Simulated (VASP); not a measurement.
## PbS: single point with PBE

The system is PbS.

```
CELL_PARAMETERS angstrom
0.00000 2.96575 2.96575
2.96575 0.00000 2.96575
2.96575 2.96575 0.00000
ATOMIC_POSITIONS crystal
Pb 0.00000 0.00000 0.00000
S 0.50000 0.50000 0.50000
```

```json
{
 "Program": "VASP 6.6.1",
 "Task": "single point",
 "Functional": "PBE",
 "Potentials or basis": "VASP PAW PBE potentials, release 64 (Pb_d, S)",
 "Cutoff": "400 eV",
 "k mesh": "6 × 6 × 6",
 "Occupations": "gaussian, width 0.01 eV",
 "Spin": "no spin polarisation",
 "Dipole correction": "no",
 "k mesh for the DOS": "9 × 9 × 9",
 "Occupations for the DOS": "tetrahedron",
 "Further INCAR settings": "ALGO = Normal; EDIFF = 1e-06"
}
```

```json
{
  "Valence electrons inside the program's atomic spheres": "Pb 11.84; S 3.69"
}
```

Levels at points of the mesh, in eV from the valence-band top:
```csv
k point,band 8,band 9,band 10,band 11,band 12,band 13
"(0.00, 0.00, 0.00)",-1.99,-1.99,-1.99,5.40,5.40,5.40
```

Run time: 20 s on 1 thread of Intel(R) Xeon(R) Platinum 8375C CPU @ 2.90GHz (Ice Lake) (shared host), peak memory 0.15 GiB.

Caveat: spin-orbit coupling is left out, which moves the levels of the heavy elements.
